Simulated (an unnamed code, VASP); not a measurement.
One calculation of HfO2, two programs

Contents of POSCAR:

```
HfO2
1.0
    3.0960359904      0.0000000000      0.0000000000
   -1.5480179952      2.6812458187      0.0000000000
    0.0000000000      0.0000000000     29.6840926408
Hf O
1 2
Direct
    0.3333333333      0.6666666667      0.3031926934
    0.6666666667      0.3333333333      0.3420346237
    0.6666666667      0.3333333333      0.2643507632
```

The input INCAR.step1:

```
PREC = Accurate
ENCUT = 520
ISMEAR = 0
SIGMA = 0.01
LREAL = False
LASPH = True
NELM = 60
LDIPOL = True
IDIPOL = 3
DIPOL = 0.5 0.5 0.303
NBANDS = 18
GGA = PE
ALGO = Normal
EDIFF = 1E-4
LWAVE = True
LCHARG = False
```

INCAR.step2

```
PREC = Accurate
ENCUT = 520
EDIFF = 1E-6
ISMEAR = 0
SIGMA = 0.01
LREAL = False
LASPH = True
NELM = 60
ALGO = Normal
ISIF = 2
LWAVE = False
LCHARG = False
LDIPOL = True
IDIPOL = 3
DIPOL = 0.5 0.5 0.303
METAGGA = R2SCAN
LMIXTAU = True
NBANDS = 18
ISTART = 1
```

The input KPOINTS:

```
Automatic mesh
0
Gamma
  12 12 1
```

Input for the unnamed code:

```yaml
crystal:
  lattice:
    - [3.0960359904, 0.0, 0.0]
    - [-1.5480179952, 2.6812458187, 0.0]
    - [0.0, 0.0, 29.6840926408]
  atoms:
    - { symbol: Hf, position: [0.3333333333, 0.6666666667, 0.3031926934] }
    - { symbol: O, position: [0.6666666667, 0.3333333333, 0.3420346237] }
    - { symbol: O, position: [0.6666666667, 0.3333333333, 0.2643507632] }
  periodic: [true, true, false]
kpoints:
  mp_grid: { grid: [12, 12, 1] }
hamiltonian:
  xc: r2scan
scf:
  occupations: { method: fixed }
output:
  optics: { e_range: [0, 14], de: 0.05, sigma: 0.1, bands: auto }
```

Alike in both runs: task single point; functional r2SCAN; k mesh 12 × 12 × 1; no spin polarisation.

|  | VASP | unnamed code |
| --- | --- | --- |
| version | VASP 6.6.1 | unnamed code |
| potentials or method | VASP PAW PBE potentials, release 64 (Hf_pv, O) | plane waves, PAW |
| plane-wave cutoff (eV) | 520 | 500 |
| occupations | gaussian, width 0.01 eV | fixed |
| valence electrons in the cell | 22 | 38 |

|  | VASP | unnamed code | unnamed code less VASP |
| --- | --- | --- | --- |
| gap on the k mesh at the Fermi level (eV) | 2.46 | 2.50 | +0.035 |

VASP's potentials were made for PBE, not for r2SCAN. VASP's potentials hold 22 valence electrons a cell and the unnamed code's 38, so a difference there can come from the potentials and not from the codes.

Spin-orbit coupling is off throughout.

Cost of the runs:

|  | unnamed code | VASP |
| --- | --- | --- |
| wall time | 103 s | not given |
| run on | 4 threads | 1 core |
| processor | Arm Neoverse V2 | Intel Xeon 8259CL |
| launch command | `dft run input.yaml --threads 4 --pin off --max-ram 5529MiB --backend cpu --events-out ev --progress --plain --runs-dir out` | `mpirun -np 1 vasp_std > vasp.out` |

Each run was timed once on a host shared with other jobs, which can slow it. A time includes anything else that the run computed. The unnamed code was a development build. These times show the scale of the cost.
